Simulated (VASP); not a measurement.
# C (I4/mcm) in VASP: relaxation of cell and atoms with PBE

Aim: the relaxation of cell and atoms of C with PBE.

Program: VASP 6.6.1. These are calculated values, not measurements. Logs are shortened: lines on timing, memory, paths and dates and some standing lists are left out, and cuts for length are marked.

## 1. The cell of the first run

The structure is tetragonal, space group I4/mcm (No. 140). The conventional cell has a = 2.892 Å, b = 2.892 Å, c = 5.907 Å, α = 90.00°, β = 90.00°, γ = 90.00°. Within 2.0 Å of C (site symmetry m2m) lie 5 C at 1.49 to 1.54 Å.

The cell was generated, and may not be a known phase.

## 2. Relaxation of cell and atoms, PBE

File INCAR:

```
SYSTEM = C
PREC = Accurate
ENCUT = 1300
EDIFF = 1E-7
ISMEAR = 0
SIGMA = 0.1
LREAL = .FALSE.
LASPH = .TRUE.
NELM = 120
ALGO = Normal
ISIF = 3
LWAVE = .FALSE.
LCHARG = .FALSE.
GGA = PE
IBRION = 2
NSW = 90
EDIFFG = -0.04
GGA_COMPAT = .FALSE.
NELMIN = 4
```

File KPOINTS:

```
Automatic mesh
0
G
  8 8 8
  0 0 0
```

File POSCAR:

```
C
1.0
   -1.4461555100      1.4461555100      2.9533589800
    1.4461555100     -1.4461555100      2.9533589800
    1.4461555100      1.4461555100     -2.9533589800
C
4
Direct
    0.3118297000      0.8118297000      0.1236594100
    0.6881703000      0.1881703000      0.8763405900
    0.8118297000      0.6881703000      0.5000000000
    0.1881703000      0.3118297000      0.5000000000
```

Potentials or basis: VASP PAW PBE potentials, release 64 (C_h).

On the command line:

```sh
$ cat potpaw_PBE.64/C_h/POTCAR > POTCAR
$ mpirun -np 1 vasp_std > vasp.out
```

OUTCAR:

```text
SYSTEM = C
   PREC = Accurate
   ENCUT = 1300
   EDIFF = 1E-7
   ISMEAR = 0
   LREAL = .FALSE.
   LASPH = .TRUE.
   NELM = 120
   ISIF = 3
   GGA = PE
   IBRION = 2
   NSW = 90
   EDIFFG = -0.04
   NELMIN = 4

 ion  position               nearest neighbor table
   1  0.312  0.812  0.124-   3 1.49   4 1.49   4 1.49   3 1.49
   2  0.688  0.188  0.876-   3 1.49   4 1.49   3 1.49   4 1.49
   3  0.812  0.688  0.500-   2 1.49   1 1.49   2 1.49   1 1.49
   4  0.188  0.312  0.500-   2 1.49   1 1.49   1 1.49   2 1.49

  LATTYP: Found a body centered tetragonal cell.
 ALAT       =     2.8923110200
 C/A-ratio  =     2.0422139663

  Lattice vectors:

 A1 = (  -1.4461555100,   1.4461555100,   2.9533589800)
 A2 = (   1.4461555100,  -1.4461555100,   2.9533589800)
 A3 = (   1.4461555100,   1.4461555100,  -2.9533589800)

Analysis of symmetry for initial positions (statically):
=====================================================================
 Subroutine PRICEL returns:
 Original cell was already a primitive cell.

 Routine SETGRP: Setting up the symmetry group for a
 body centered tetragonal supercell.

 Subroutine GETGRP returns: Found 16 space group operations
 (whereof  8 operations were pure point group operations)
 out of a pool of 16 trial point group operations.

The static configuration has the point symmetry C_4h.
 The point group associated with its full space group is D_4h.

Analysis of symmetry for dynamics (positions and initial velocities):
=====================================================================
 Subroutine PRICEL returns:
 Original cell was already a primitive cell.

 Routine SETGRP: Setting up the symmetry group for a
 body centered tetragonal supercell.

 Subroutine GETGRP returns: Found 16 space group operations
 (whereof  8 operations were pure point group operations)
 out of a pool of 16 trial point group operations.

The dynamic configuration has the point symmetry C_4h.
 The point group associated with its full space group is D_4h.

 Subroutine INISYM returns: Found 16 space group operations
 (whereof  8 operations are pure point group operations),
 and found     1 'primitive' translations

----------------------------------------------------------------------------------------

                                     Primitive cell

  volume of cell :      24.7062

  direct lattice vectors                    reciprocal lattice vectors
    -1.446155510  1.446155510  2.953358980     0.000000000  0.345744283  0.169298756
     1.446155510 -1.446155510  2.953358980     0.345744283  0.000000000  0.169298756
     1.446155510  1.446155510 -2.953358980     0.345744283  0.345744283  0.000000000

  length of vectors
     3.592361449  3.592361449  3.592361449     0.384969061  0.384969061  0.488956254

  position of ions in fractional coordinates (direct lattice)
     0.311829700  0.811829700  0.123659410
     0.688170300  0.188170300  0.876340590
     0.811829700  0.688170300  0.500000000
     0.188170300  0.311829700  0.500000000

  ion indices of the primitive-cell ions
   primitive index   ion index
                 1           1
                 2           2
                 3           3
                 4           4

----------------------------------------------------------------------------------------

 KPOINTS: Automatic mesh

Automatic generation of k-mesh.
 Grid dimensions read from file:
 generate k-points for:    8    8    8

 Generating k-lattice:

  Cartesian coordinates                     Fractional coordinates (reciprocal lattice)
     0.000000000  0.043218035  0.021162344     0.125000000  0.000000000  0.000000000
     0.043218035  0.000000000  0.021162344     0.000000000  0.125000000  0.000000000
     0.043218035  0.043218035  0.000000000     0.000000000  0.000000000  0.125000000

  Length of vectors
     0.048121133  0.048121133  0.061119532

  Shift w.r.t. Gamma in fractional coordinates (k-lattice)
     0.000000000  0.000000000  0.000000000

 Subroutine IBZKPT returns following result:
 ===========================================

 Found     59 irreducible k-points:

 Following reciprocal coordinates:
            Coordinates               Weight
  0.000000  0.000000  0.000000      1.000000
  0.125000  0.000000  0.000000      8.000000
  0.250000  0.000000  0.000000      8.000000
  0.375000 -0.000000  0.000000      8.000000
  0.500000  0.000000  0.000000      4.000000
  0.125000  0.125000  0.000000      8.000000
[... 16 lines left out ...]
  0.250000  0.125000  0.125000     16.000000
  0.375000  0.125000  0.125000      8.000000
 [... further k-points ...]
   k-points           NKPTS =     59   k-points in BZ     NKDIM =     59   number of bands    NBANDS=     12
   number of dos      NEDOS =    301   number of ions     NIONS =      4
   total plane-waves  NPLWV =  74088
   dimension x,y,z NGX =    42 NGY =   42 NGZ =   42
   dimension x,y,z NGXF=    84 NGYF=   84 NGZF=   84
   ions per type =               4
   NGX,Y,Z   is equivalent  to a cutoff of  19.44, 19.44, 19.44 a.u.
   NGXF,Y,Z  is equivalent  to a cutoff of  38.87, 38.87, 38.87 a.u.
 SYSTEM =  C
   PREC   = accura    normal or accurate (medium, high low for compatibility)
   ISTART =      0    job   : 0-new  1-cont  2-samecut
   ICHARG =      2    charge: 1-file 2-atom 10-const
   ISPIN  =      1    spin polarized calculation?
   LNONCOLLINEAR =      F non collinear calculations
   LSORBIT =      F    spin-orbit coupling
   LASPH  =      T    aspherical Exc in radial PAW
   ENCUT  = 1300.0 eV  95.55 Ry    9.77 a.u.  10.56 10.56 10.56*2*pi/ulx,y,z
   NELM   =    120;   NELMIN=  4; NELMDL= -5     # of ELM steps
   EDIFF  = 0.1E-06   stopping-criterion for ELM
   LREAL  =      F    real-space projection
   EDIFFG = -.4E-01   stopping-criterion for IOM
   NSW    =     90    number of steps for IOM
   IBRION =      2    ionic relax: 0-MD 1-quasi-New 2-CG
   NFREE  =      1    steps in history (QN), initial steepest desc. (CG)
   ISIF   =      3    stress and relaxation
   ISYM   =      2    0-nonsym 1-usesym 2-fastsym
   POTIM  = 0.5000    time-step for ionic-motion
   TEBEG  =    0.0;   TEEND  =   0.0 temperature during run
   PSTRESS=    0.0 pullay stress
   NELECT =      16.0000    total number of electrons
   NUPDOWN=      -1.0000    fix difference up-down
   EMIN   =  10.00;   EMAX   =-10.00  energy-range for DOS
   EFERMI =   0.00;   METHOD = LEGACY
   ISMEAR =     0;   SIGMA  =   0.10  broadening in eV -4-tet -1-fermi 0-gaus
   EFERMI_NEDOS =   21; number of points for ismear=-14 and -15
   IALGO  =     38    algorithm
   IMIX   =      4    mixing-type and parameters
     AMIX     =   0.40;   BMIX     =  1.00
     AMIX_MAG =   1.60;   BMIX_MAG =  1.00
  volume/ion in A,a.u.               =       6.18        41.68
  Fermi-wavevector in a.u.,A,eV,Ry     =   1.416379  2.676568 27.295041  2.006129
  Thomas-Fermi vector in A             =   2.537719
   LORBIT       =      0    0 simple, 1 ext, 2 COOP (PROOUT), +10 PAW based schemes
   GGA     = PE    functional components
   LHFCALC =     F    Hartree Fock is set to
   AEXX    =    0.0000 exact exchange contribution
   IVDW    =     0    specifies the selected vdW correction
   LEPSILON=     F    determine dielectric tensor
   LRPA    =     F    only Hartree local field effects (RPA)
 conjugate gradient relaxation of ions
 non-spin polarized calculation
 Gauss-broadening in eV      SIGMA  =   0.10
  energy-cutoff  :     1300.00
  volume of cell :       24.71
 maximum number of plane-waves:      2650
   NGX = 21   NGY = 21   NGZ = 21

--------------------------------------- Ionic step        1  -------------------------------------------

 number of electron      16.0000000 magnetization

 Free energy of the ion-electron system (eV)
  ---------------------------------------------------
  ext. energy  EPLUGINS =         0.00000000
  ---------------------------------------------------
  free energy    TOTEN  =       -20.18644106 eV

  energy without entropy =      -20.17913557  energy(sigma->0) =      -20.18278832

 E-fermi :  11.0848     XC(G=0): -12.5402

 val. band max:       11.0738134599   @ k =  -0.3750   0.2500  -0.0000
 cond. band min:      11.0877973199   @ k =  -0.3750   0.3750   0.1250
 fundamental gap:      0.0139838600
 Fermi energy:        11.0847708043

 k-point     1 :       0.0000    0.0000    0.0000
  band No.  band energies     occupation
      1     -14.1987      2.00000
      2      -5.3021      2.00000
      3      -2.1015      2.00000
      4       0.9767      2.00000
      5       0.9767      2.00000
      6       1.2537      2.00000
      7      11.4078      0.00000
      8      11.4078      0.00000
      9      11.5600      0.00000
     10      11.5600      0.00000
     11      13.6993      0.00000
     12      15.0233      0.00000
[... 821 lines left out ...]
  FREE ENERGIE OF THE ION-ELECTRON SYSTEM (eV)
  ---------------------------------------------------
  free  energy   TOTEN  =       -24.7366958981 eV

  energy  without entropy=      -24.7338583608  energy(sigma->0) =      -24.73527713

[... ionic steps 4 to 18 ...]

--------------------------------------- Ionic step       19  -------------------------------------------

 number of electron      16.0000000 magnetization

 E-fermi :   4.4733     XC(G=0): -10.1486

 val. band max:        4.4500068355   @ k =   0.5000   0.5000   0.1250
 cond. band min:       4.4878453372   @ k =  -0.3750   0.3750   0.3750
 fundamental gap:      0.0378385017
 Fermi energy:         4.4733470816
[... 433 lines left out ...]
  energy  without entropy=      -26.6355052500  energy(sigma->0) =      -26.63706442

--------------------------------------- Ionic step       21  -------------------------------------------

 number of electron      16.0000000 magnetization

 Free energy of the ion-electron system (eV)
  ---------------------------------------------------
  ext. energy  EPLUGINS =         0.00000000
  ---------------------------------------------------
  free energy    TOTEN  =       -26.64970851 eV

  energy without entropy =      -26.64602749  energy(sigma->0) =      -26.64786800

 E-fermi :   4.1992     XC(G=0):  -9.9283

 val. band max:        4.1974911281   @ k =   0.1250   0.1250   0.1250
 cond. band min:       4.2839232181   @ k =  -0.3750   0.5000   0.2500
 fundamental gap:      0.0864320900
 Fermi energy:         4.1991988015

 k-point     1 :       0.0000    0.0000    0.0000
  band No.  band energies     occupation
      1     -15.0827      2.00000
      2      -5.9821      2.00000
      3      -5.9821      2.00000
      4      -2.2270      2.00000
      5      -2.2270      2.00000
      6      -2.2184      2.00000
      7       1.3666      2.00000
      8       1.3666      2.00000
      9       5.8173      0.00000
     10       5.8173      0.00000
     11       8.1972      0.00000
     12      11.9727      0.00000
[... 376 lines left out ...]
  FREE ENERGIE OF THE ION-ELECTRON SYSTEM (eV)
  ---------------------------------------------------
  free  energy   TOTEN  =       -26.6497085113 eV

  energy  without entropy=      -26.6460274944  energy(sigma->0) =      -26.64786800

 reached required accuracy - stopping structural energy minimisation
```

Run time: 15 min. Hardware: 1 thread of Intel Xeon Platinum 8259CL at 2.50GHz (Skylake/Cascade Lake), shared host; peak memory 0.28 GiB.

What came out:

```yaml
Free_energy: -26.6497 eV
Relaxed_volume: 9.86 Å³/atom
Relaxed_cell: a = 4.399 Å, b = 4.399 Å, c = 4.399 Å, α = 136.77°, β = 136.77°, γ = 62.79°
Space_group_after_relaxing_to_0.1_Å: P4/mmm (No. 123)
Energy_gained_by_relaxing: 1615.8 meV/atom
Ionic_steps: 21
Pressure_after_relaxing: 0.0 GPa
Largest_force_after_relaxing: 0.009 eV/Å
Band_gap_on_the_k_mesh: zero (bands 8 and 9 overlap by 1.96 eV)
```

Forces in eV/Å, atoms in the order of the input:
```
C    0.007  0.007  0.000
C   -0.007 -0.007  0.000
C   -0.007  0.007  0.000
C    0.007 -0.007  0.000
```

Stress tensor (GPa, compression positive):
```
-0.04  0.00  0.00
 0.00 -0.04  0.00
 0.00  0.00  0.07
```

The path:
```csv
step,energy change (eV),largest force (eV/Å),pressure (GPa),volume (Å³)
1,0.0000,3.2327,111.25,24.71
2,-2.2563,1.7245,-45.87,42.50
3,-4.5503,3.8056,-21.17,33.98
4,-4.5865,4.1178,-12.85,32.94
5,-5.9808,0.6968,-24.12,34.22
6,-6.0513,0.1637,-23.15,34.01
7,-5.8545,0.7752,43.37,29.08
8,-6.3669,0.1881,0.26,31.72
9,-6.3672,0.1995,0.99,31.66
10,-6.3671,0.2085,1.59,31.61
11,-6.3775,0.0013,2.06,31.83
12,-6.3812,0.2392,2.63,32.08
13,-6.3881,0.2462,1.74,32.41
14,-6.4044,0.2671,-0.77,33.39
15,-6.4145,0.3077,-5.33,35.39
16,-6.4178,0.2974,-5.16,35.53
17,-6.4266,0.2665,-4.63,35.94
18,-6.4411,0.2043,-3.49,36.75
19,-6.4597,0.0776,-1.38,38.36
20,-6.4522,0.1831,2.45,41.51
21,-6.4633,0.0093,0.00,39.45
```

Final structure:
```xyz
4
Lattice="-1.6206 1.6206 3.7551 1.6206 -1.6206 3.7551 1.6206 1.6206 -3.7551" Properties=species:S:1:pos:R:3 pbc="T T T"
C     2.4307    0.8101    0.0000
C    -0.8101    0.8105    3.7551
C     0.8105    0.8101    3.7551
C     0.8101    0.8105    0.0000
```

Caveat: the volume moved by over 15 % at a fixed basis, so the end points are rough.

The gap in the log of VASP goes by the Fermi energy; the results here count the filled bands.